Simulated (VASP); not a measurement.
**TiSi2: single point with LDA**

TiSi2:

```
Ti Si
1.0
    -1.42775    1.65469    4.06256
     1.42775   -1.65469    4.06256
     1.42775    1.65469   -4.06256
Ti Si
1 2
Direct
  0.00000 0.00000 0.00000
  0.33697 0.33697 0.00000
  0.66303 0.66303 0.00000
```

This cell differs from its parent crystal: atoms shifted along a free coordinate.

```yaml
Program: VASP 6.6.1
Task: single point
Functional: LDA
Potentials_or_basis: VASP PAW LDA potentials, release 64 (Ti_sv, Si)
Cutoff: 520 eV
k_mesh: 18 × 18 × 18
Occupations: gaussian, width 0.15 eV
Spin: no spin polarisation
```

```yaml
Pressure: 10.5 GPa
Largest_force: 0.670 eV/Å
Band_gap_on_the_k_mesh: zero (bands 10 and 11 overlap by 2.77 eV)
```

Forces on the atoms (eV/Å):
```
Ti   0.000  0.000  0.000
Si   0.000  0.000 -0.670
Si   0.000  0.000  0.670
```

Stress tensor (GPa, compression positive):
```
 9.27  0.00  0.00
 0.00 12.36  0.00
 0.00  0.00  9.93
```

Levels at points of the mesh, in eV from the Fermi level:
| k point | band 8 | band 9 | band 10 | band 11 | band 12 | band 13 |
| --- | --- | --- | --- | --- | --- | --- |
| (0.00, 0.00, 0.00) | -2.04 | -0.83 | 0.98 | 2.64 | 2.65 | 3.29 |
| (0.50, 0.00, 0.00) | -3.90 | -0.73 | 0.89 | 2.28 | 2.92 | 4.15 |
| (0.00, 0.50, 0.00) | -3.66 | -1.19 | -0.46 | 1.07 | 3.41 | 3.99 |
| (0.50, 0.50, 0.00) | -4.23 | -2.90 | -1.50 | -0.71 | 3.33 | 3.58 |
| (0.50, 0.50, 0.50) | -0.94 | -0.25 | 0.49 | 2.21 | 2.70 | 2.98 |

It took 20 min on 1 thread of AMD EPYC 7R43 64-Core Processor (Zen 3) (shared host), peak memory 0.57 GiB.

Caveat: the cell differs from its parent crystal (atoms shifted along a free coordinate); the cell stands under pressure.
